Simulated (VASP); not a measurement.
# TiO in VASP: further runs, part 2 of 2

VASP 6.6.1. The steps go on from the part before.

## Step 3: Single point, PBEsol, collinear spin, ferromagnetic start

This run uses another cell than the first one, of 11.78 Å³/atom, 0.980 times its volume.

Input file INCAR:

```
SYSTEM = TiO
PREC = Accurate
ENCUT = 520
EDIFF = 1E-6
ISMEAR = 0
SIGMA = 0.05
LREAL = .False.
LASPH = .True.
NELM = 150
ALGO = Normal
ISIF = 2
LWAVE = .False.
LCHARG = .False.
ISPIN = 2
MAGMOM = 0.05 0.05 0 0
LORBIT = 11
LMAXMIX = 4
GGA = PS
NBANDS = 30
```

Input file KPOINTS:

```
regular mesh
0
Gamma
  10 10 6
  0 0 0
```

Input file POSCAR:

```
TiO
1.0
    3.1454913155      0.0000000000      0.0000000000
    0.0000000000      3.1454913155      0.0000000000
    0.0000000000      0.0000000000      4.7630316324
Ti O
2 2
Direct
    0.0000000000      0.5000000000      0.0000000000
    0.5000000000      0.0000000000      0.5000000000
    0.0000000000      0.0000000000      0.2500000000
    0.0000000000      0.0000000000      0.7500000000
```

Potentials or basis: VASP PAW PBE potentials, release 64 (Ti_sv, O).

Run with:

```console
> cat potpaw_PBE.64/Ti_sv/POTCAR potpaw_PBE.64/O/POTCAR > POTCAR
> mpirun -np 1 vasp_std > vasp.out
```

Run time: 64 s. Hardware: 1 thread of Intel Xeon 6975P-C (Granite Rapids), shared host; peak memory 0.28 GiB.

Results (log left out):

```
Free energy                                           : -36.6662 eV
Pressure                                              : 5.1 GPa
Band gap on the k mesh                                : zero (filled and empty bands overlap)
Net moment                                            : 0.00 μB per cell
Valence electrons inside the program's atomic spheres : Ti 10.31; O 5.11
```

Stress tensor (GPa, compression positive):
```
3.40 0.00 0.00
0.00 3.40 0.00
0.00 0.00 8.50
```

Levels at points of the mesh, in eV from the Fermi level:
Spin up:
```csv
k point,band 14,band 15,band 16,band 17,band 18,band 19,band 20,band 21,band 22,band 23
"(0.00, 0.00, 0.00)",-5.61,-5.61,-3.87,-3.51,-1.91,0.03,0.74,1.20,1.20,1.42
"(0.50, 0.00, 0.00)",-6.49,-6.03,-4.43,-1.74,0.12,0.34,0.45,0.69,0.71,1.59
"(0.50, 0.50, 0.00)",-5.66,-5.66,-5.29,-2.28,-0.22,-0.22,0.91,1.20,1.20,1.57
"(0.00, 0.00, 0.50)",-7.16,-5.53,-5.53,-2.61,-2.61,0.51,0.51,1.07,1.07,1.56
"(0.50, 0.00, 0.50)",-7.01,-5.68,-5.03,-1.99,-0.42,0.53,0.64,0.70,1.40,1.66
"(0.50, 0.50, 0.50)",-7.08,-6.26,-6.26,-1.38,-1.38,0.77,0.77,0.81,0.81,2.62
```
Spin down:
```
           k point  band 15  band 16  band 17  band 18  band 19  band 20  band 21  band 22
(0.00, 0.00, 0.00)    -5.61    -3.87    -3.51    -1.91     0.03     0.74     1.20     1.20
(0.50, 0.00, 0.00)    -6.03    -4.43    -1.74     0.12     0.34     0.45     0.69     0.71
(0.50, 0.50, 0.00)    -5.66    -5.29    -2.28    -0.22    -0.22     0.91     1.20     1.20
(0.00, 0.00, 0.50)    -5.53    -5.53    -2.61    -2.61     0.51     0.51     1.07     1.07
(0.50, 0.00, 0.50)    -5.68    -5.03    -1.99    -0.42     0.53     0.64     0.70     1.40
(0.50, 0.50, 0.50)    -6.26    -6.26    -1.38    -1.38     0.77     0.77     0.81     0.81
```

Caveat: the PAW data sets were made with another functional, which shifts forces and pressure a little; semilocal functionals often make such compounds metallic where correlation or magnetic order opens a gap, which also shifts bond lengths.

## Step 4: Single point, PBEsol, collinear spin, ferromagnetic start (volume scaled by 1.020)

Changes to INCAR since step 3:

```diff
@@ -3,3 +3,3 @@
 ENCUT = 520
-EDIFF = 1E-6
+EDIFF = 1E-7
 ISMEAR = 0
@@ -12,3 +12,3 @@
 LWAVE = .False.
-LCHARG = .False.
+LCHARG = .True.
 ISPIN = 2
@@ -18,2 +18,4 @@
 GGA = PS
+LELF = .True.
+LVHAR = .True.
 NBANDS = 30
```

Input file KPOINTS:

```
Automatic mesh
0
Gamma
  10 10 6
  0 0 0
```

Input file POSCAR:

```
TiO
1.0
    3.1690626406      0.0000000000      0.0000000000
    0.0000000000      3.1690626406      0.0000000000
    0.0000000000      0.0000000000      4.8839689635
Ti O
2 2
Direct
    0.0000000000      0.5000000000      0.0000000000
    0.5000000000      0.0000000000      0.5000000000
    0.0000000000      0.0000000000      0.2500000000
    0.0000000000      0.0000000000      0.7500000000
```

Potentials or basis: VASP PAW PBE potentials, release 64 (Ti_sv, O).

Run with:

```console
> cat potpaw_PBE.64/Ti_sv/POTCAR potpaw_PBE.64/O/POTCAR > POTCAR
> mpirun -np 1 vasp_std > vasp.out
```

OUTCAR:

```text
SYSTEM = TiO
   PREC = Accurate
   ENCUT = 520
   EDIFF = 1E-7
   ISMEAR = 0
   LREAL = .False.
   LASPH = .True.
   NELM = 150
   ISIF = 2
   ISPIN = 2
   LORBIT = 11
   GGA = PS

 ion  position               nearest neighbor table
   1  0.000  0.500  0.000-   3 2.00   4 2.00   3 2.00   4 2.00
   2  0.500  0.000  0.500-   3 2.00   4 2.00   3 2.00   4 2.00
   3  0.000  0.000  0.250-   1 2.00   2 2.00   1 2.00   2 2.00
   4  0.000  0.000  0.750-   1 2.00   2 2.00   1 2.00   2 2.00

  LATTYP: Found a simple tetragonal cell.
 ALAT       =     3.1690626406
 C/A-ratio  =     1.5411399260

  Lattice vectors:

 A1 = (   3.1690626406,   0.0000000000,   0.0000000000)
[... 1816 lines left out ...]
     0.000000000  3.169062641  0.000000000     0.000000000  0.315550721  0.000000000
     0.000000000  0.000000000  4.883968964     0.000000000  0.000000000  0.204751506

 POSITION                                       TOTAL-FORCE (eV/Angst)
 -----------------------------------------------------------------------------------
      0.00000      1.58453      0.00000         0.000000     -0.000000     -0.000000
      1.58453      0.00000      2.44198         0.000000     -0.000000     -0.000000
      0.00000      0.00000      1.22099        -0.000000      0.000000      0.000000
      0.00000      0.00000      3.66298         0.000000      0.000000      0.000000
 -----------------------------------------------------------------------------------
    total drift:                                0.000000      0.000000     -0.000000

  FREE ENERGIE OF THE ION-ELECTRON SYSTEM (eV)
  ---------------------------------------------------
  free  energy   TOTEN  =       -36.6880284939 eV

  energy  without entropy=      -36.6856807963  energy(sigma->0) =      -36.68685465

 total charge

# of ion       s       p       d       tot
------------------------------------------
    1        2.185   6.177   1.881  10.242
    2        2.185   6.177   1.881  10.242
    3        1.565   3.514   0.000   5.079
    4        1.565   3.514   0.000   5.079
--------------------------------------------------
tot          7.500  19.382   3.761  30.644

 magnetization (x)

# of ion       s       p       d       tot
------------------------------------------
    1       -0.000  -0.000  -0.000  -0.000
    2       -0.000  -0.000  -0.000  -0.000
    3        0.000  -0.000   0.000  -0.000
    4        0.000  -0.000   0.000  -0.000
--------------------------------------------------
tot         -0.000  -0.000  -0.000  -0.000
```

Wall time 68 s (1 thread of Intel Xeon 6975P-C (Granite Rapids), shared host); peak memory 0.29 GiB.

What came out:

```yaml
Free_energy: -36.6880 eV
Pressure: -3.1 GPa
Band_gap_on_the_k_mesh: zero (filled and empty bands overlap)
Net_moment: 0.00 μB per cell
Valence_electrons_inside_the_program's_atomic_spheres: Ti 10.24; O 5.08
```

Levels at points of the mesh, in eV from the Fermi level:
Spin up:
```tsv
k point	band 15	band 16	band 17	band 18	band 19	band 20	band 21	band 22
(0.00, 0.00, 0.00)	-5.46	-3.71	-3.62	-1.85	-0.08	0.74	1.12	1.12
(0.50, 0.00, 0.00)	-5.83	-4.51	-1.67	0.13	0.30	0.49	0.64	0.69
(0.50, 0.50, 0.00)	-5.59	-5.33	-2.16	-0.19	-0.19	0.94	1.09	1.09
(0.00, 0.00, 0.50)	-5.41	-5.41	-2.54	-2.54	0.40	0.40	1.03	1.03
(0.50, 0.00, 0.50)	-5.62	-4.93	-1.88	-0.35	0.44	0.63	0.63	1.29
(0.50, 0.50, 0.50)	-6.17	-6.17	-1.30	-1.30	0.68	0.68	0.76	0.76
```
Spin down:
```
           k point  band 16  band 17  band 18  band 19  band 20  band 21
(0.00, 0.00, 0.00)    -3.71    -3.62    -1.85    -0.08     0.74     1.12
(0.50, 0.00, 0.00)    -4.51    -1.67     0.13     0.30     0.49     0.64
(0.50, 0.50, 0.00)    -5.33    -2.16    -0.19    -0.19     0.94     1.09
(0.00, 0.00, 0.50)    -5.41    -2.54    -2.54     0.40     0.40     1.03
(0.50, 0.00, 0.50)    -4.93    -1.88    -0.35     0.44     0.63     0.63
(0.50, 0.50, 0.50)    -6.17    -1.30    -1.30     0.68     0.68     0.76
```

Caveat: the cell differs from its parent crystal (volume scaled by 1.020); the PAW data sets were made with another functional, which shifts forces and pressure a little; semilocal functionals often make such compounds metallic where correlation or magnetic order opens a gap, which also shifts bond lengths.

## Step 5: Summary

```csv
cell,gap on the mesh (eV),pressure (GPa),moment (μB)
"a = 3.145, b = 3.145, c = 4.860 Å, 4 atoms",none,1.2,0.00
"a = 3.145, b = 3.145, c = 4.763 Å, 4 atoms",none,5.1,0.00
"a = 3.169, b = 3.169, c = 4.884 Å, 4 atoms",none,-3.1,0.00
```

Alike in all rows: task single point; level PBEsol; potentials or basis VASP PAW PBE potentials, release 64 (Ti_sv, O); spin collinear, ferromagnetic start; k mesh 10 × 10 × 6; cutoff (eV) 520; smearing gaussian 0.05 eV.

Caveats: the PAW data sets were made with another functional, which shifts forces and pressure a little; semilocal functionals often make such compounds metallic where correlation or magnetic order opens a gap, which also shifts bond lengths.

Total energies depend on the potentials used, so only differences within one code and one set of settings carry meaning.
